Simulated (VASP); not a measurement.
A run of VASP 6.6.1 is set up as follows.

Contents of INCAR:

```
PREC     = Accurate       # precision mode
ENCUT    = 600            # plane-wave cutoff, eV
EDIFF    = 1E-6           # SCF threshold, eV
ISMEAR   = 0              # smearing method
SIGMA    = 0.2            # smearing width, eV
LREAL    = F              # projectors in reciprocal space
LASPH    = T              # aspherical terms in the spheres
NELM     = 120            # most SCF steps
ALGO     = Normal         # electronic algorithm
ISIF     = 2              # what is computed and relaxed
LWAVE    = F              # write WAVECAR
LCHARG   = F              # write CHGCAR
GGA      = PE             # functional
NBANDS   = 24             # bands
GGA_COMPAT= F
```

The input KPOINTS:

```
regular mesh
0
Gamma
  5 5 5
```

Contents of POSCAR:

```
SnO3
1.0
    4.0765899852      0.0000000000      0.0000000000
    0.0000000000      4.0765899852      0.0000000000
    0.0000000000      0.0000000000      4.0765899852
Sn O
1 3
Direct
    0.0000000000      0.0000000000      0.0000000000
    0.0000000000      0.0000000000      0.5000000000
    0.0000000000      0.5000000000      0.0000000000
    0.5000000000      0.0000000000      0.0000000000
```

Potentials or basis: VASP PAW PBE potentials, release 64 (Sn_d, O).

Command:

```bash
$ cat potpaw_PBE.64/Sn_d/POTCAR potpaw_PBE.64/O/POTCAR > POTCAR
$ mpirun -np 1 vasp_std > vasp.out
```

Task: Predict the band gap on the k mesh.

Result: Zero (bands 16 and 17 overlap by 0.71 eV).

Task: What does it give for the pressure?

Result: 0.2 GPa.

Caveat: semilocal functionals underestimate gaps, and a narrow one can read as zero; spin-orbit coupling is left out, which moves the levels of the heavy elements.

The PBE single point behind this (4 atoms in its input) took 24 s on one MPI rank of Intel Xeon Platinum 8375C (Ice Lake). The host was shared with other jobs.
